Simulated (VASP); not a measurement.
# GaAs2 (I4_122) in VASP: notebook, part 2 of 2

VASP 6.6.1. The steps go on from the part before.

## Step 3: Relaxation of cell and atoms, PBE

This run uses another cell than the first one, of 20.99 Å³/atom.

The input, INCAR:

```
ALGO = Normal
EDIFF = 1E-7
EDIFFG = -0.08
ENCUT = 600
GGA = PE
IBRION = 2
ISIF = 3
ISMEAR = 0
LASPH = True
LCHARG = False
LREAL = False
LWAVE = False
NELM = 80
NSW = 36
PREC = Accurate
SIGMA = 0.2
```

The input, KPOINTS:

```
k-points
0
Gamma
  4 4 4
```

The input, POSCAR:

```
GaAs2
1.0
   -3.7700000000      3.7700000000      2.2150000000
    3.7700000000     -3.7700000000      2.2150000000
    3.7700000000      3.7700000000     -2.2150000000
Ga As
2 4
Direct
    0.0000000000      0.0000000000      0.0000000000
    0.7500000000      0.2500000000      0.5000000000
    0.3750000000      0.5650000000      0.6900000000
    0.3150000000      0.1250000000      0.6900000000
    0.8750000000      0.6850000000      0.3100000000
    0.4350000000      0.6250000000      0.3100000000
```

Potentials or basis: VASP PAW PBE potentials, release 64 (Ga_d, As).

Command:

```console
> cat potpaw_PBE.64/Ga_d/POTCAR potpaw_PBE.64/As/POTCAR > POTCAR
> mpirun -np 1 vasp_std > vasp.out
```

OUTCAR:

```text
EDIFF = 1E-7
   EDIFFG = -0.08
   ENCUT = 600
   GGA = PE
   IBRION = 2
   ISIF = 3
   ISMEAR = 0
   LASPH = True
   LREAL = False
   NELM = 80
   NSW = 36
   PREC = Accurate

 ion  position               nearest neighbor table
   1  0.000  0.000  0.000-   6 2.55   4 2.55   5 2.55   3 2.55
   2  0.750  0.250  0.500-   3 2.55   4 2.55   5 2.55   6 2.55
   3  0.375  0.565  0.690-   4 2.31   6 2.31   1 2.55   2 2.55
   4  0.315  0.125  0.690-   3 2.31   5 2.31   1 2.55   2 2.55
   5  0.875  0.685  0.310-   4 2.31   6 2.31   1 2.55   2 2.55
   6  0.435  0.625  0.310-   3 2.31   5 2.31   1 2.55   2 2.55

  LATTYP: Found a body centered tetragonal cell.
 ALAT       =     7.5400000000
 C/A-ratio  =     0.5875331565

  Lattice vectors:

 A1 = (  -3.7700000000,   3.7700000000,   2.2150000000)
 A2 = (   3.7700000000,  -3.7700000000,   2.2150000000)
 A3 = (   3.7700000000,   3.7700000000,  -2.2150000000)

Analysis of symmetry for initial positions (statically):
=====================================================================
 Subroutine PRICEL returns:
 Original cell was already a primitive cell.

 Routine SETGRP: Setting up the symmetry group for a
 body centered tetragonal supercell.

 Subroutine GETGRP returns: Found  8 space group operations
 (whereof  4 operations were pure point group operations)
 out of a pool of 16 trial point group operations.

The static configuration has the point symmetry D_2 .
 The point group associated with its full space group is D_4 .

Analysis of symmetry for dynamics (positions and initial velocities):
=====================================================================
 Subroutine PRICEL returns:
 Original cell was already a primitive cell.

 Routine SETGRP: Setting up the symmetry group for a
 body centered tetragonal supercell.

 Subroutine GETGRP returns: Found  8 space group operations
 (whereof  4 operations were pure point group operations)
 out of a pool of 16 trial point group operations.

The dynamic configuration has the point symmetry D_2 .
 The point group associated with its full space group is D_4 .

 Subroutine INISYM returns: Found  8 space group operations
 (whereof  4 operations are pure point group operations),
 and found     1 'primitive' translations

----------------------------------------------------------------------------------------

                                     Primitive cell
[... 97 lines left out ...]
   PSTRESS=    0.0 pullay stress
   NELECT =      46.0000    total number of electrons
   NUPDOWN=      -1.0000    fix difference up-down
   EMIN   =  10.00;   EMAX   =-10.00  energy-range for DOS
   EFERMI =   0.00;   METHOD = LEGACY
   ISMEAR =     0;   SIGMA  =   0.20  broadening in eV -4-tet -1-fermi 0-gaus
   EFERMI_NEDOS =   21; number of points for ismear=-14 and -15
   IALGO  =     38    algorithm
   IMIX   =      4    mixing-type and parameters
     AMIX     =   0.40;   BMIX     =  1.00
     AMIX_MAG =   1.60;   BMIX_MAG =  1.00
  volume/ion in A,a.u.               =      20.99       141.63
  Fermi-wavevector in a.u.,A,eV,Ry     =   1.170277  2.211503 18.633832  1.369548
  Thomas-Fermi vector in A             =   2.306738
   LORBIT       =      0    0 simple, 1 ext, 2 COOP (PROOUT), +10 PAW based schemes
   GGA     = PE    functional components
   LHFCALC =     F    Hartree Fock is set to
   AEXX    =    0.0000 exact exchange contribution
   IVDW    =     0    specifies the selected vdW correction
   LEPSILON=     F    determine dielectric tensor
   LRPA    =     F    only Hartree local field effects (RPA)
 conjugate gradient relaxation of ions
 non-spin polarized calculation
 Gauss-broadening in eV      SIGMA  =   0.20
  energy-cutoff  :      600.00
  volume of cell :      125.93
 maximum number of plane-waves:      4224
 NGX is ok and might be reduce to    48

--------------------------------------- Ionic step        1  -------------------------------------------

 number of electron      45.9999995 magnetization

 Free energy of the ion-electron system (eV)
  ---------------------------------------------------
  ext. energy  EPLUGINS =         0.00000000
  ---------------------------------------------------
  free energy    TOTEN  =       -23.42929892 eV

  energy without entropy =      -23.39328587  energy(sigma->0) =      -23.41129240

 E-fermi :   5.7982     XC(G=0):  -9.9588

 val. band max:        5.7865251165   @ k =   0.2500   0.2500   0.2500
 cond. band min:       5.8203339061   @ k =   0.2500   0.0000   0.0000
 fundamental gap:      0.0338087896
 Fermi energy:         5.7981731205

 k-point     1 :       0.0000    0.0000    0.0000
  band No.  band energies     occupation
      1     -10.1677      2.00000
      2      -9.7192      2.00000
      3      -9.7192      2.00000
      4      -9.6806      2.00000
      5      -9.6788      2.00000
      6      -9.6788      2.00000
[... 578 lines left out ...]
--------------------------------------- Ionic step        6  -------------------------------------------

 number of electron      45.9999993 magnetization

 Free energy of the ion-electron system (eV)
  ---------------------------------------------------
  ext. energy  EPLUGINS =         0.00000000
  ---------------------------------------------------
  free energy    TOTEN  =       -24.55909347 eV

  energy without entropy =      -24.52951538  energy(sigma->0) =      -24.54430442

 E-fermi :   3.8343     XC(G=0):  -9.1851

 val. band max:        3.7623580125   @ k =   0.5000   0.5000   0.2500
 cond. band min:       3.8379985021   @ k =   0.5000   0.5000   0.0000
 fundamental gap:      0.0756404897
 Fermi energy:         3.8343156484

 k-point     1 :       0.0000    0.0000    0.0000
  band No.  band energies     occupation
      1     -11.1970      2.00000
      2     -11.1746      2.00000
      3     -11.1746      2.00000
      4     -11.1707      2.00000
      5     -11.1668      2.00000
      6     -11.1646      2.00000
[... 412 lines left out ...]
  FREE ENERGIE OF THE ION-ELECTRON SYSTEM (eV)
  ---------------------------------------------------
  free  energy   TOTEN  =       -24.5590934656 eV

  energy  without entropy=      -24.5295153775  energy(sigma->0) =      -24.54430442

 reached required accuracy - stopping structural energy minimisation
```

OSZICAR:

```text
N       E                     dE             d eps       ncg     rms          rms(c)
DAV:   1     0.369664266121E+03    0.36966E+03   -0.23067E+04   702   0.239E+03
DAV:   2     0.263568099666E+02   -0.34331E+03   -0.33605E+03   758   0.535E+02
DAV:   3    -0.213355363565E+02   -0.47692E+02   -0.45940E+02   890   0.150E+02
[... 65 lines left out ...]
DAV:   5    -0.245590809844E+02    0.23405E-03   -0.95398E-04   909   0.271E-01    0.212E-02
DAV:   6    -0.245590917953E+02   -0.10811E-04   -0.10903E-04   829   0.830E-02    0.992E-03
DAV:   7    -0.245590933666E+02   -0.15714E-05   -0.10959E-05   901   0.377E-02    0.262E-03
DAV:   8    -0.245590934331E+02   -0.66521E-07   -0.17647E-06   935   0.173E-02    0.807E-04
DAV:   9    -0.245590934656E+02   -0.32503E-07   -0.17644E-07   551   0.383E-03
   6 F= -.24559093E+02 E0= -.24544304E+02  d E =-.241296E-01
```

CONTCAR:

```text
GaAs2
   1.00000000000000
    -3.9700065601622749    3.9700065601622749    2.3925467433384120
     3.9700065601622749   -3.9700065601622749    2.3925467433384120
     3.9700065601622749    3.9700065601622749   -2.3925467433384120
  Ga              As
     2     4
Direct
     0.0000000000000000    0.0000000000000000    0.0000000000000000
     0.7500000000000000    0.2500000000000000    0.5000000000000000
     0.3750000000000000    0.5698639761056740    0.6948639761056740
     0.3198639761056741    0.1250000000000000    0.6948639761056740
     0.8750000000000000    0.6801360238943260    0.3051360238943259
     0.4301360238943259    0.6250000000000000    0.3051360238943259

  0.00000000E+00  0.00000000E+00  0.00000000E+00
  0.00000000E+00  0.00000000E+00  0.00000000E+00
  0.00000000E+00  0.00000000E+00  0.00000000E+00
  0.00000000E+00  0.00000000E+00  0.00000000E+00
  0.00000000E+00  0.00000000E+00  0.00000000E+00
  0.00000000E+00  0.00000000E+00  0.00000000E+00
```

Run time: 6.9 min. Hardware: 1 thread of Intel Xeon Platinum 8375C at 2.90GHz (Ice Lake), shared host; peak memory 0.35 GiB.

What came out:

- Free energy: -24.5591 eV
- Relaxed volume: 25.14 Å³/atom
- Relaxed cell: a = 6.103 Å, b = 6.103 Å, c = 6.103 Å, α = 98.84°, β = 98.84°, γ = 133.84°
- Space group after relaxing (to 0.1 Å): I4_122 (No. 98)
- Energy gained by relaxing: 188.3 meV/atom
- Ionic steps: 6
- Pressure after relaxing: -0.1 GPa
- Largest force after relaxing: 0.037 eV/Å
- Band gap on the k mesh: zero (bands 23 and 24 overlap by 0.52 eV)

Forces in eV/Å, atoms in the order of the input:
```
Ga   0.000  0.000  0.000
Ga   0.000  0.000  0.000
As   0.037  0.000  0.000
As   0.000  0.037  0.000
As  -0.037  0.000  0.000
As   0.000 -0.037  0.000
```

The path:
```csv
step,energy change (eV),largest force (eV/Å),pressure (GPa),volume (Å³)
1,0.0000,2.2277,15.07,125.93
2,-0.6524,1.0793,-5.30,165.43
3,-1.1055,0.2090,0.21,147.36
4,-1.1057,0.1778,0.41,146.91
5,-1.1181,0.1208,0.25,148.02
6,-1.1298,0.0369,-0.13,150.84
```

Final structure:
```
Ga As
1.0
    -3.97001    3.97001    2.39255
     3.97001   -3.97001    2.39255
     3.97001    3.97001   -2.39255
Ga As
2 4
Cartesian
  0.0000 0.0000 0.0000
  0.0000 3.9700 1.1963
  3.5322 1.9850 0.5981
  1.9850 3.5322 -0.5981
  0.4378 1.9850 2.9907
  1.9850 0.4378 1.7944
```

Levels at points of the mesh, in eV from the Fermi level:
```csv
k point,band 20,band 21,band 22,band 23,band 24,band 25,band 26,band 27
"(0.00, 0.00, 0.00)",-3.44,-2.65,-2.22,-2.22,1.19,1.36,1.36,3.48
"(0.50, 0.00, 0.00)",-2.79,-2.34,-2.02,-0.20,0.74,1.38,1.66,2.89
"(0.50, 0.50, 0.00)",-2.99,-2.72,-1.66,0.00,0.33,0.58,0.70,2.89
"(0.50, 0.50, 0.50)",-1.89,-1.89,-1.56,-0.49,-0.34,-0.34,0.56,0.56
```

Caveat: the k points lie up to 0.38 Å⁻¹ apart in the final cell, too coarse for converged energies and pressures of a metal; the volume moved by over 15 % at a fixed basis, so the end points are rough; semilocal functionals underestimate gaps, and a narrow one can read as zero; the relaxation stopped at a loose force limit of 0.08 eV/Å, so its end isn't a converged minimum.

## Step 4: Single point, PBE

This run uses another cell than the first one, of 24.49 Å³/atom.

The input, INCAR:

```
  PREC = Accurate
  ENCUT = 520
  EDIFF = 1E-6
  ISMEAR = 0
  SIGMA = 0.1
  LREAL = F
  LASPH = T
  NELM = 80
  ALGO = Normal
  ISIF = 2
  LWAVE = F
  LCHARG = F
  GGA = PE
  NBANDS = 32
```

The input, KPOINTS:

```
regular mesh
0
Gamma
  8 8 8
```

The input, POSCAR:

```
GaAs2
1.0
   -3.9057960100      3.9057960100      2.4081989167
    3.9057960100     -3.9057960100      2.4081989167
    3.9057960100      3.9057960100     -2.4081989167
Ga As
2 4
Direct
    0.0000000000      0.0000000000      0.0000000000
    0.7500000000      0.2500000000      0.5000000000
    0.3750000000      0.5730657478      0.6980657478
    0.3230657478      0.1250000000      0.6980657478
    0.8750000000      0.6769342522      0.3019342522
    0.4269342522      0.6250000000      0.3019342522
```

Command:

```console
> cat potpaw_PBE.64/Ga_d/POTCAR potpaw_PBE.64/As/POTCAR > POTCAR
> mpirun -np 1 vasp_std > vasp.out
```

It took 5.7 min on 1 thread of Intel Xeon Platinum 8375C at 2.90GHz (Ice Lake), shared host; peak memory 0.46 GiB.

Results (log left out):

- Free energy: -24.6220 eV
- Pressure: 0.2 GPa
- Largest force: 0.035 eV/Å
- Band gap on the k mesh: zero (bands 23 and 24 overlap by 0.63 eV)

Forces in eV/Å, atoms in the order of the input:
```
Ga   0.000  0.000  0.000
Ga   0.000  0.000  0.000
As   0.035  0.000  0.000
As   0.000  0.035  0.000
As  -0.035  0.000  0.000
As   0.000 -0.035  0.000
```

Levels at points of the mesh, in eV from the Fermi level:
```csv
k point,band 19,band 20,band 21,band 22,band 23,band 24,band 25,band 26,band 27,band 28
"(0.00, 0.00, 0.00)",-3.61,-3.61,-2.88,-2.30,-2.30,1.10,1.13,1.13,3.46,3.49
"(0.50, 0.00, 0.00)",-3.23,-2.83,-2.43,-2.12,-0.23,0.62,1.21,1.71,2.81,2.88
"(0.50, 0.50, 0.00)",-3.52,-3.21,-2.75,-1.71,-0.09,0.22,0.46,0.60,2.85,2.88
"(0.50, 0.50, 0.50)",-2.09,-1.97,-1.97,-1.67,-0.63,-0.37,-0.37,0.41,0.41,1.29
```

Caveat: semilocal functionals underestimate gaps, and a narrow one can read as zero.

## Step 5: Single point, PBE

The input, INCAR:

```
ALGO = Normal ; EDIFF = 1E-6
ENCUT = 500 ; GGA = PE
GGA_COMPAT = False ; ISIF = 2
ISMEAR = 0 ; LASPH = True
LCHARG = False ; LREAL = False
LWAVE = False ; NBANDS = 32
NELM = 120 ; PREC = Accurate
SIGMA = 0.1
```

The input, KPOINTS:

```
k-points
0
Gamma
  4 4 4
```

The input, POSCAR:

```
GaAs2
1.0
   -3.9294091924      3.9294091924      2.4104101495
    3.9294091924     -3.9294091924      2.4104101495
    3.9294091924      3.9294091924     -2.4104101495
Ga As
2 4
Direct
    0.0000000000      0.0000000000      0.0000000000
    0.7500000000      0.2500000000      0.5000000000
    0.3750000000      0.5713782768      0.6963782768
    0.3213782768      0.1250000000      0.6963782768
    0.8750000000      0.6786217232      0.3036217232
    0.4286217232      0.6250000000      0.3036217232
```

Command:

```console
> cat potpaw_PBE.64/Ga_d/POTCAR potpaw_PBE.64/As/POTCAR > POTCAR
> mpirun -np 1 vasp_std > vasp.out
```

It took 71 s on 1 thread of Intel Xeon 8481C, shared host; peak memory 0.33 GiB.

The run converged. Its results:

```yaml
Free_energy: -24.5530 eV
Pressure: 0.2 GPa
Largest_force: 0.060 eV/Å
Band_gap_on_the_k_mesh: zero (bands 23 and 24 overlap by 0.55 eV)
```

Forces in eV/Å, atoms in the order of the input:
```
Ga   0.000  0.000  0.000
Ga   0.000  0.000  0.000
As   0.060  0.000  0.000
As   0.000  0.060  0.000
As  -0.060  0.000  0.000
As   0.000 -0.060  0.000
```

Stress tensor (GPa, compression positive):
```
0.17 0.00 0.00
0.00 0.17 0.00
0.00 0.00 0.28
```

Levels at points of the mesh, in eV from the Fermi level:
```tsv
k point	band 20	band 21	band 22	band 23	band 24	band 25	band 26	band 27
(0.00, 0.00, 0.00)	-3.46	-2.69	-2.14	-2.14	1.25	1.32	1.32	3.59
(0.50, 0.00, 0.00)	-2.70	-2.27	-1.97	-0.11	0.81	1.40	1.79	2.90
(0.50, 0.50, 0.00)	-3.01	-2.63	-1.58	0.04	0.40	0.58	0.75	2.98
(0.50, 0.50, 0.50)	-1.83	-1.83	-1.51	-0.47	-0.26	-0.26	0.58	0.58
```

Caveat: the k points lie up to 0.38 Å⁻¹ apart, too coarse for converged energies and pressures of a metal; semilocal functionals underestimate gaps, and a narrow one can read as zero.

## Step 6: Overview

```csv
task,cell,k mesh,cutoff (eV),smearing,gap on the mesh (eV),pressure (GPa),largest force (eV/Å)
single point,"a = 6.057 Å, angles 99.1, 99.1, 133.1°, 6 atoms, atomic positions A",4 × 4 × 4,520,gaussian 0.2 eV,none,0.2,0.05
relaxation of cell and atoms,"relaxed from a = 5.773 Å, angles 98.5, 98.5, 134.9°, 6 atoms, atomic positions B",4 × 4 × 4,600,gaussian 0.2 eV,none,-0.1,0.04
single point,"a = 6.026 Å, angles 99.2, 99.2, 132.9°, 6 atoms, atomic positions C",8 × 8 × 8,520,gaussian 0.1 eV,none,0.2,0.03
single point,"a = 6.057 Å, angles 99.1, 99.1, 133.1°, 6 atoms, atomic positions A",4 × 4 × 4,500,gaussian 0.1 eV,none,0.2,0.06
```

Alike in all rows: level PBE; potentials or basis VASP PAW PBE potentials, release 64 (Ga_d, As); no spin polarisation.

Caveats: some runs use coarse meshes; semilocal functionals underestimate gaps, and a narrow one can read as zero; the volume moved by over 15 % at a fixed basis, so the end points are rough (at least some runs); the relaxation stopped at a loose force limit of 0.08 eV/Å, so its end isn't a converged minimum (at least some runs).

Absolute energies hang on the potentials; compare differences alone.

The gap in the log of VASP goes by the Fermi energy; the results here count the filled bands.